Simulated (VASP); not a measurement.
Set up this calculation in VASP 6.6.1, as the native input.

```
Task                   : relaxation of cell and atoms
Functional             : LDA
Potentials or basis    : VASP PAW LDA potentials, release 64 (Nb_sv, Ru_pv)
Cutoff                 : 600 eV
k mesh                 : 14 × 14 × 14
Occupations            : fermi-dirac, width 0.15 eV
Spin                   : no spin polarisation
Dipole correction      : no
Further INCAR settings : ALGO = Normal; EDIFF = 1e-06; IBRION = 2; EDIFFG = -0.001; NSW = 80; ISIF = 3
```

The structure of NbRu lies in POSCAR:

```
NbRu
1.0
    3.1193899026      0.0000000000      0.0000000000
    0.0000000000      3.1193899026      0.0000000000
    0.0000000000      0.0000000000      3.1193899026
Nb Ru
1 1
Direct
    0.0000000000      0.0000000000      0.0000000000
    0.5000000000      0.5000000000      0.5000000000
```

The input as run:

INCAR

```
  PREC = Accurate
  ENCUT = 600
  EDIFF = 1E-6
  ISMEAR = -1
  SIGMA = 0.15
  LREAL = F
  LASPH = T
  NELM = 100
  ALGO = Normal
  ISIF = 3
  LWAVE = F
  LCHARG = F
  GGA = CA
  IBRION = 2
  NSW = 80
  EDIFFG = -0.001
```

KPOINTS

```
Automatic mesh
0
Gamma
  14 14 14
```

Potentials or basis: VASP PAW LDA potentials, release 64 (Nb_sv, Ru_pv).

Command:

```bash
$ cat potpaw_LDA.64/Nb_sv/POTCAR potpaw_LDA.64/Ru_pv/POTCAR > POTCAR
$ mpirun -np 1 vasp_std > vasp.out
```

Results of the run:

```yaml
Relaxed_volume: 15.23 Å³/atom
Relaxed_cell: a = 3.123 Å, b = 3.123 Å, c = 3.123 Å, α = 90.00°, β = 90.00°, γ = 90.00°
Space_group_after_relaxing_to_0.1_Å: Pm-3m (No. 221)
Energy_gained_by_relaxing: 0.2 meV/atom
Ionic_steps: 3
Pressure_after_relaxing: 0.0 GPa
Band_gap_on_the_k_mesh: zero (an odd number of electrons rules out a gap without spin polarisation)
```

Run time: 100 s on 1 thread of Intel(R) Xeon(R) 6975P-C (Granite Rapids) (shared host), peak memory 0.21 GiB.
